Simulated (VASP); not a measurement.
# Pt (R-3m) in VASP: notebook

Runs on Pt. Level: LDA. Tasks: single point.

Program: VASP 6.6.1. These are calculated values, not measurements. Logs are shortened: lines on timing, memory, paths and dates and some standing lists are left out, and cuts for length are marked.

## 1. The cell of the first run

The structure is trigonal, space group R-3m (No. 166). The conventional cell has a = 3.498 Å, b = 3.498 Å, c = 3.884 Å, α = 90.00°, β = 90.00°, γ = 120.00°. Pt (site symmetry -3m) has 12 Pt at 2.40 to 3.28 Å within 3.3 Å.

## 2. Single point, LDA (13.72 Å³/atom)

Input file INCAR:

```
PREC = Accurate ; ENCUT = 520
EDIFF = 1E-7 ; ISMEAR = 0
SIGMA = 0.15 ; LREAL = F
LASPH = T ; NELM = 60
ALGO = Fast ; ISIF = 2
LWAVE = F ; LCHARG = F
GGA = CA ; NBANDS = 11
```

Input file KPOINTS:

```
Automatic mesh
0
Gamma
  22 22 22
```

Input file POSCAR:

```
Pt
1.0
   -0.9014882323      1.5719567072      1.5719567072
    1.5719567072     -0.9014882323      1.5719567072
    1.5719567072      1.5719567072     -0.9014882323
Pt
1
Direct
    0.0000000000      0.0000000000      0.0000000000
```

Potentials or basis: VASP PAW LDA potentials, release 64 (Pt).

Run with:

```
cat potpaw_LDA.64/Pt/POTCAR > POTCAR
mpirun -np 1 vasp_std > vasp.out
```

OUTCAR:

```text
PREC = Accurate
   ENCUT = 520
   EDIFF = 1E-7
   ISMEAR = 0
   LREAL = F
   LASPH = T
   NELM = 60
   ISIF = 2
   GGA = CA

 ion  position               nearest neighbor table
   1  0.000  0.000  0.000-

  LATTYP: Found a trigonal (rhomboedric) cell.
 ALAT       =     2.3989115889
 COS(alpha) =    -0.0631046293

  Lattice vectors:

 A1 = (  -0.9014882323,   1.5719567072,   1.5719567072)
 A2 = (   1.5719567072,  -0.9014882323,   1.5719567072)
 A3 = (   1.5719567072,   1.5719567072,  -0.9014882323)

Analysis of symmetry for initial positions (statically):
=====================================================================
 Subroutine PRICEL returns:
 Original cell was already a primitive cell.

 Routine SETGRP: Setting up the symmetry group for a
 trigonal (rhombohedral) supercell.

 Subroutine GETGRP returns: Found 12 space group operations
 (whereof 12 operations were pure point group operations)
 out of a pool of 12 trial point group operations.

The static configuration has the point symmetry D_3d.

Analysis of symmetry for dynamics (positions and initial velocities):
=====================================================================
 Subroutine PRICEL returns:
 Original cell was already a primitive cell.

 Routine SETGRP: Setting up the symmetry group for a
 trigonal (rhombohedral) supercell.

 Subroutine GETGRP returns: Found 12 space group operations
 (whereof 12 operations were pure point group operations)
 out of a pool of 12 trial point group operations.

The dynamic configuration has the point symmetry D_3d.

 Subroutine INISYM returns: Found 12 space group operations
 (whereof 12 operations are pure point group operations),
 and found     1 'primitive' translations

----------------------------------------------------------------------------------------

                                     Primitive cell

  volume of cell :      13.7190

  direct lattice vectors                    reciprocal lattice vectors
    -0.901488232  1.571956707  1.571956707    -0.120881030  0.283413395  0.283413395
     1.571956707 -0.901488232  1.571956707     0.283413395 -0.120881030  0.283413395
     1.571956707  1.571956707 -0.901488232     0.283413395  0.283413395 -0.120881030

  length of vectors
     2.398911589  2.398911589  2.398911589     0.418638899  0.418638899  0.418638899
[... 83 lines left out ...]
   IBRION =     -1    ionic relax: 0-MD 1-quasi-New 2-CG
   NFREE  =      0    steps in history (QN), initial steepest desc. (CG)
   ISIF   =      2    stress and relaxation
   ISYM   =      2    0-nonsym 1-usesym 2-fastsym
   POTIM  = 0.5000    time-step for ionic-motion
   TEBEG  =    0.0;   TEEND  =   0.0 temperature during run
   PSTRESS=    0.0 pullay stress
   NELECT =      10.0000    total number of electrons
   NUPDOWN=      -1.0000    fix difference up-down
   EMIN   =  10.00;   EMAX   =-10.00  energy-range for DOS
   EFERMI =   0.00;   METHOD = LEGACY
   ISMEAR =     0;   SIGMA  =   0.15  broadening in eV -4-tet -1-fermi 0-gaus
   EFERMI_NEDOS =   21; number of points for ismear=-14 and -15
   IALGO  =     68    algorithm
   IMIX   =      4    mixing-type and parameters
     AMIX     =   0.40;   BMIX     =  1.00
     AMIX_MAG =   1.60;   BMIX_MAG =  1.00
  volume/ion in A,a.u.               =      13.72        92.58
  Fermi-wavevector in a.u.,A,eV,Ry     =   1.473332  2.784194 29.534272  2.170708
  Thomas-Fermi vector in A             =   2.588238
   LORBIT       =      0    0 simple, 1 ext, 2 COOP (PROOUT), +10 PAW based schemes
   GGA     = CA    functional components
   LHFCALC =     F    Hartree Fock is set to
   AEXX    =    0.0000 exact exchange contribution
   IVDW    =     0    specifies the selected vdW correction
   LEPSILON=     F    determine dielectric tensor
   LRPA    =     F    only Hartree local field effects (RPA)
 non-spin polarized calculation
 RMM-DIIS sequential band-by-band and
 Gauss-broadening in eV      SIGMA  =   0.15
  energy-cutoff  :      520.00
  volume of cell :       13.72
 maximum number of plane-waves:       383
 NGX is ok and might be reduce to    18

 number of electron      10.0000001 magnetization

 Free energy of the ion-electron system (eV)
  ---------------------------------------------------
  ext. energy  EPLUGINS =         0.00000000
  ---------------------------------------------------
  free energy    TOTEN  =        -6.26925638 eV

  energy without entropy =       -6.25919069  energy(sigma->0) =       -6.26422354

 E-fermi :  13.1306     XC(G=0): -14.0992

 val. band max:       13.1296292135   @ k =  -0.1364   0.3636   0.0455
 cond. band min:      13.1308499520   @ k =   0.2273   0.1364   0.0455
 fundamental gap:      0.0012207385
 Fermi energy:        13.1306108289

 k-point     1 :       0.0000    0.0000    0.0000
  band No.  band energies     occupation
      1       1.9035      2.00000
      2       4.8307      2.00000
      3       4.8307      2.00000
      4      13.5074      0.00038
      5      13.7340      0.00000
      6      13.7340      0.00000
      7      29.1558      0.00000
      8      29.1558      0.00000
      9      30.9154      0.00000
     10      37.4654      0.00000
     11      40.2197      0.00000
[... 309 lines left out ...]
 k-point    24 :      -0.4545    0.0455    0.0000
  band No.  band energies     occupation
      1       5.0494      2.00000
      2       5.6860      2.00000
      3       9.7408      2.00000
      4      10.5217      2.00000
      5      11.8292      2.00000
      6      13.9190      0.00000
      7      19.7915      0.00000
      8      29.5168      0.00000
      9      34.0533      0.00000
     10      35.2508      0.00000
     11      37.9913      0.00000

 [... further k-points ...]

------------------------ aborting loop because EDIFF is reached ----------------------------------------

  FORCE on cell =-STRESS in cart. coord.  units (eV):
  Direction    XX          YY          ZZ          XY          YZ          ZX
  --------------------------------------------------------------------------------------
  -------------------------------------------------------------------------------------
  Total        7.2999501      7.2999501      7.2999501     -0.1725377     -0.1725377     -0.1725377
  in kB      852.5267528    852.5267528    852.5267528    -20.1498588    -20.1498588    -20.1498588
  external PRESSURE =     852.5267528 kB  Pullay stress =       0.0000000 kB

 VOLUME and BASIS-vectors are now :
 -----------------------------------------------------------------------------
  energy-cutoff  :      520.00
  volume of cell :       13.72
      direct lattice vectors                 reciprocal lattice vectors
    -0.901488232  1.571956707  1.571956707    -0.120881030  0.283413395  0.283413395
     1.571956707 -0.901488232  1.571956707     0.283413395 -0.120881030  0.283413395
     1.571956707  1.571956707 -0.901488232     0.283413395  0.283413395 -0.120881030

 POSITION                                       TOTAL-FORCE (eV/Angst)
 -----------------------------------------------------------------------------------
      0.00000      0.00000      0.00000         0.000000      0.000000      0.000000
 -----------------------------------------------------------------------------------
    total drift:                                0.000000      0.000000      0.000000

  FREE ENERGIE OF THE ION-ELECTRON SYSTEM (eV)
  ---------------------------------------------------
  free  energy   TOTEN  =        -6.2692563837 eV

  energy  without entropy=       -6.2591906926  energy(sigma->0) =       -6.26422354
```

stdout:

```text
POSCAR found type information on POSCAR Pt
 POSCAR found :  1 types and       1 ions
 scaLAPACK will be used
 LDA part: xc-table for (Slater(with rela. corr.)+CA(PZ))
 , standard interpolation
 POSCAR, INCAR and KPOINTS ok, starting setup
 FFT: planning ... GRIDC
 FFT: planning ... GRID_SOFT
 FFT: planning ... GRID
 WAVECAR not read
 entering main loop
WARNING in EDDRMM: call to ZHEGV failed, returncode =   8  4     11
```

Run time: 2.2 min. Hardware: 1 thread of Intel Xeon Platinum 8375C at 2.90GHz (Ice Lake), shared host; peak memory 0.25 GiB.

Results:

* Free energy: -6.2693 eV
* Pressure: 85.3 GPa
* Band gap on the k mesh: zero (bands 5 and 6 overlap by 4.83 eV)

Stress tensor (GPa, compression positive):
```
85.25 -2.01 -2.01
-2.01 85.25 -2.01
-2.01 -2.01 85.25
```

Caveat: the cell stands under pressure; spin-orbit coupling is left out, which moves the levels of the heavy elements.

## 3. Single point, LDA (13.72 Å³/atom)

Input file INCAR:

```
SYSTEM = Pt
ALGO = Fast
EDIFF = 1E-7
ENCUT = 520
ISIF = 2
ISMEAR = 0
LASPH = .TRUE.
LCHARG = .FALSE.
LREAL = .FALSE.
LWAVE = .FALSE.
NBANDS = 11
NELM = 60
PREC = Accurate
SIGMA = 0.15
```

Input file KPOINTS:

```
k-points
0
G
  22 22 22
  0 0 0
```

Input file POSCAR:

```
Pt
1.0
   -2.1138846815      1.5640355995      1.5640355995
    1.5640355995     -2.1138846815      1.5640355995
    1.5640355995      1.5640355995     -2.1138846815
Pt
1
Direct
    0.0000000000      0.0000000000      0.0000000000
```

Potentials or basis: VASP PAW LDA potentials, release 64 (Pt).

Run with:

```
cat potpaw_LDA.64/Pt/POTCAR > POTCAR
mpirun -np 1 vasp_std > vasp.out
```

OUTCAR:

```text
SYSTEM = Pt
   EDIFF = 1E-7
   ENCUT = 520
   ISIF = 2
   ISMEAR = 0
   LASPH = .TRUE.
   LREAL = .FALSE.
   NELM = 60
   PREC = Accurate

 ion  position               nearest neighbor table
   1  0.000  0.000  0.000-

  LATTYP: Found a trigonal (rhomboedric) cell.
 ALAT       =     3.0595625765
 COS(alpha) =    -0.4450602107

  Lattice vectors:

 A1 = (  -2.1138846815,   1.5640355995,   1.5640355995)
 A2 = (   1.5640355995,  -2.1138846815,   1.5640355995)
 A3 = (   1.5640355995,   1.5640355995,  -2.1138846815)

Analysis of symmetry for initial positions (statically):
=====================================================================
 Subroutine PRICEL returns:
 Original cell was already a primitive cell.

 Routine SETGRP: Setting up the symmetry group for a
 trigonal (rhombohedral) supercell.

 Subroutine GETGRP returns: Found 12 space group operations
 (whereof 12 operations were pure point group operations)
 out of a pool of 12 trial point group operations.

The static configuration has the point symmetry D_3d.

Analysis of symmetry for dynamics (positions and initial velocities):
=====================================================================
 Subroutine PRICEL returns:
 Original cell was already a primitive cell.

 Routine SETGRP: Setting up the symmetry group for a
 trigonal (rhombohedral) supercell.

 Subroutine GETGRP returns: Found 12 space group operations
 (whereof 12 operations were pure point group operations)
 out of a pool of 12 trial point group operations.

The dynamic configuration has the point symmetry D_3d.

 Subroutine INISYM returns: Found 12 space group operations
 (whereof 12 operations are pure point group operations),
 and found     1 'primitive' translations

----------------------------------------------------------------------------------------

                                     Primitive cell

  volume of cell :      13.7190

[... 112 lines left out ...]
   LHFCALC =     F    Hartree Fock is set to
   AEXX    =    0.0000 exact exchange contribution
   IVDW    =     0    specifies the selected vdW correction
   LEPSILON=     F    determine dielectric tensor
   LRPA    =     F    only Hartree local field effects (RPA)
 non-spin polarized calculation
 RMM-DIIS sequential band-by-band and
 Gauss-broadening in eV      SIGMA  =   0.15
  energy-cutoff  :      520.00
  volume of cell :       13.72
 maximum number of plane-waves:       383
   NGX = 11   NGY = 11   NGZ = 11

 number of electron      10.0000002 magnetization

 Free energy of the ion-electron system (eV)
  ---------------------------------------------------
  ext. energy  EPLUGINS =         0.00000000
  ---------------------------------------------------
  free energy    TOTEN  =         2.38986872 eV

  energy without entropy =        2.39518457  energy(sigma->0) =        2.39252665

 E-fermi :  14.1423     XC(G=0): -13.8216

 val. band max:       14.1365515069   @ k =   0.4545   0.4545   0.2273
 cond. band min:      14.1425439659   @ k =  -0.3182   0.5000   0.0455
 fundamental gap:      0.0059924591
 Fermi energy:        14.1423406241

 k-point     1 :       0.0000    0.0000    0.0000
  band No.  band energies     occupation
      1      -1.4199      2.00000
      2       2.7772      2.00000
      3       6.8470      2.00000
      4       6.8470      2.00000
      5      18.1832      0.00000
      6      18.1832      0.00000
      7      23.9422      0.00000
      8      28.1445      0.00000
      9      28.1445      0.00000
     10      36.9776      0.00000
     11      36.9776      0.00000
[... 309 lines left out ...]
 k-point    24 :      -0.4545    0.0455   -0.0000
  band No.  band energies     occupation
      1       1.2354      2.00000
      2       1.8625      2.00000
      3      10.7630      2.00000
      4      11.0527      2.00000
      5      12.8479      2.00000
      6      19.4580      0.00000
      7      26.7884      0.00000
      8      30.1480      0.00000
      9      31.2680      0.00000
     10      36.3999      0.00000
     11      36.4989      0.00000

 [... further k-points ...]

------------------------ aborting loop because EDIFF is reached ----------------------------------------

  FORCE on cell =-STRESS in cart. coord.  units (eV):
  Direction    XX          YY          ZZ          XY          YZ          ZX
  --------------------------------------------------------------------------------------
  -------------------------------------------------------------------------------------
  Total       22.3196158     22.3196158     22.3196158     20.2444282     20.2444282     20.2444282
  in kB     2606.6026967   2606.6026967   2606.6026967   2364.2513211   2364.2513211   2364.2513211
  external PRESSURE =    2606.6026967 kB  Pullay stress =       0.0000000 kB

 VOLUME and BASIS-vectors are now :
 -----------------------------------------------------------------------------
  energy-cutoff  :      520.00
  volume of cell :       13.72
      direct lattice vectors                 reciprocal lattice vectors
    -2.113884682  1.564035599  1.564035599     0.147408783  0.419301571  0.419301571
     1.564035599 -2.113884682  1.564035599     0.419301571  0.147408783  0.419301571
     1.564035599  1.564035599 -2.113884682     0.419301571  0.419301571  0.147408783

 POSITION                                       TOTAL-FORCE (eV/Angst)
 -----------------------------------------------------------------------------------
      0.00000      0.00000      0.00000        -0.000000     -0.000000     -0.000000
 -----------------------------------------------------------------------------------
    total drift:                               -0.000000      0.000000      0.000000

  FREE ENERGIE OF THE ION-ELECTRON SYSTEM (eV)
  ---------------------------------------------------
  free  energy   TOTEN  =         2.3898687207 eV

  energy  without entropy=        2.3951845749  energy(sigma->0) =        2.39252665
```

It took 2.7 min on 1 thread of Intel Xeon Platinum 8375C at 2.90GHz (Ice Lake), shared host; peak memory 0.27 GiB.

Results:

| Quantity | Value |
| --- | --- |
| Free energy | 2.3899 eV |
| Pressure | 260.7 GPa |
| Band gap on the k mesh | zero (bands 5 and 6 overlap by 9.02 eV) |

Stress tensor (GPa, compression positive):
```
260.66 236.43 236.43
236.43 260.66 236.43
236.43 236.43 260.66
```

Caveat: atoms lie so close that the PAW spheres overlap strongly, which falsifies energies and pressures; the cell stands under pressure; spin-orbit coupling is left out, which moves the levels of the heavy elements.

## 4. Single point, LDA (13.72 Å³/atom)

Input file INCAR:

```
SYSTEM = Pt
PREC     = Accurate       ! precision mode
ENCUT    = 520            ! plane-wave cutoff, eV
EDIFF    = 1E-6           ! SCF threshold, eV
ISMEAR   = 0              ! smearing method
SIGMA    = 0.15           ! smearing width, eV
LREAL    = .FALSE.        ! projectors in reciprocal space
LASPH    = .TRUE.         ! aspherical terms in the spheres
NELM     = 80             ! most SCF steps
ALGO     = Fast           ! electronic algorithm
ISIF     = 2              ! what is computed and relaxed
LWAVE    = .FALSE.        ! write WAVECAR
LCHARG   = .FALSE.        ! write CHGCAR
GGA      = CA             ! functional
NBANDS   = 11             ! bands
```

Input file KPOINTS:

```
Automatic mesh
0
G
  22 22 22
  0 0 0
```

Input file POSCAR:

```
Pt
1.0
   -1.7077492068      1.5145204371      1.5145204371
    1.5145204371     -1.7077492068      1.5145204371
    1.5145204371      1.5145204371     -1.7077492068
Pt
1
Direct
    0.0000000000      0.0000000000      0.0000000000
```

Run with:

```
cat potpaw_LDA.64/Pt/POTCAR > POTCAR
mpirun -np 1 vasp_std > vasp.out
```

Wall time 2.2 min (1 thread of Intel Xeon Platinum 8375C at 2.90GHz (Ice Lake), shared host); peak memory 0.26 GiB.

The run converged. Its results:

```yaml
Free_energy: -6.4990 eV
Pressure: 58.9 GPa
Band_gap_on_the_k_mesh: zero (bands 5 and 6 overlap by 4.78 eV)
```

Stress tensor (GPa, compression positive):
```
58.94 49.22 49.22
49.22 58.94 49.22
49.22 49.22 58.94
```

Levels at points of the mesh, in eV from the Fermi level:
| k point | band 3 | band 4 | band 5 | band 6 | band 7 | band 8 |
| --- | --- | --- | --- | --- | --- | --- |
| (0.00, 0.00, 0.00) | -4.03 | -4.03 | -0.46 | -0.46 | 14.50 | 17.47 |
| (0.50, 0.00, 0.00) | -2.03 | -1.99 | 1.08 | 1.34 | 10.63 | 12.38 |
| (0.50, 0.50, 0.00) | -1.29 | -0.31 | -0.20 | 0.88 | 5.50 | 12.05 |
| (0.50, 0.50, 0.50) | -0.39 | -0.39 | 2.31 | 7.88 | 7.88 | 9.03 |

Caveat: the cell stands under pressure; spin-orbit coupling is left out, which moves the levels of the heavy elements.

## 5. Single point, LDA (13.72 Å³/atom)

Input file INCAR:

```
  PREC = Accurate
  ENCUT = 520
  EDIFF = 1E-7
  ISMEAR = 0
  SIGMA = 0.15
  LREAL = F
  LASPH = T
  NELM = 80
  ALGO = Fast
  ISIF = 2
  LWAVE = F
  LCHARG = T
  LELF = T
  LVHAR = T
  NBANDS = 11
```

Input file KPOINTS:

```
Automatic mesh
0
Gamma
  22 22 22
```

Input file POSCAR:

```
Pt
1.0
   -1.3083462333      1.5148133005      1.5148133005
    1.5148133005     -1.3083462333      1.5148133005
    1.5148133005      1.5148133005     -1.3083462333
Pt
1
Direct
    0.0000000000      0.0000000000      0.0000000000
```

Run with:

```
cat potpaw_LDA.64/Pt/POTCAR > POTCAR
mpirun -np 1 vasp_std > vasp.out
```

It took 2.7 min on 1 thread of Intel Xeon Platinum 8375C at 2.90GHz (Ice Lake), shared host; peak memory 0.26 GiB.

Results (log left out):

* Free energy: -6.9111 eV
* Pressure: 47.7 GPa
* Band gap on the k mesh: zero (bands 5 and 6 overlap by 3.21 eV)

Stress tensor (GPa, compression positive):
```
 47.71 -15.45 -15.45
-15.45  47.71 -15.45
-15.45 -15.45  47.71
```

Levels at points of the mesh, in eV from the Fermi level:
```csv
k point,band 2,band 3,band 4,band 5,band 6,band 7,band 8,band 9
"(0.00, 0.00, 0.00)",-5.66,-5.66,-2.06,-0.52,-0.52,15.94,15.94,19.75
"(0.50, 0.00, 0.00)",-6.50,-0.84,-0.65,-0.37,0.46,6.94,14.50,18.40
"(0.50, 0.50, 0.00)",-6.08,-1.33,-1.24,1.15,2.29,9.64,10.89,18.18
"(0.50, 0.50, 0.50)",-7.52,-1.58,1.99,1.99,7.97,8.72,8.72,16.25
```

Caveat: the cell stands under pressure; spin-orbit coupling is left out, which moves the levels of the heavy elements.

## 6. Overview

| cell | further INCAR settings | gap on the mesh (eV) | pressure (GPa) |
| --- | --- | --- | --- |
| a = 2.399 Å, angles 93.6°, 1 atom | ALGO = Fast; EDIFF = 1e-07; NBANDS = 11 | none | 85.3 |
| a = 3.060 Å, angles 116.4°, 1 atom | ALGO = Fast; EDIFF = 1e-07; NBANDS = 11 | none | 260.7 |
| a = 2.739 Å, angles 112.6°, 1 atom | ALGO = Fast; EDIFF = 1e-06; NBANDS = 11 | none | 58.9 |
| a = 2.510 Å, angles 105.4°, 1 atom | ALGO = Fast; EDIFF = 1e-07; NBANDS = 11 | none | 47.7 |

Alike in all rows: task single point; level LDA; potentials or basis VASP PAW LDA potentials, release 64 (Pt); no spin polarisation; k mesh 22 × 22 × 22; cutoff (eV) 520; smearing gaussian 0.15 eV.

Caveats: the cell stands under pressure; spin-orbit coupling is left out, which moves the levels of the heavy elements; atoms lie so close that the PAW spheres overlap strongly, which falsifies energies and pressures (at least some runs).

Total energies depend on the potentials used, so only differences within one code and one set of settings carry meaning.
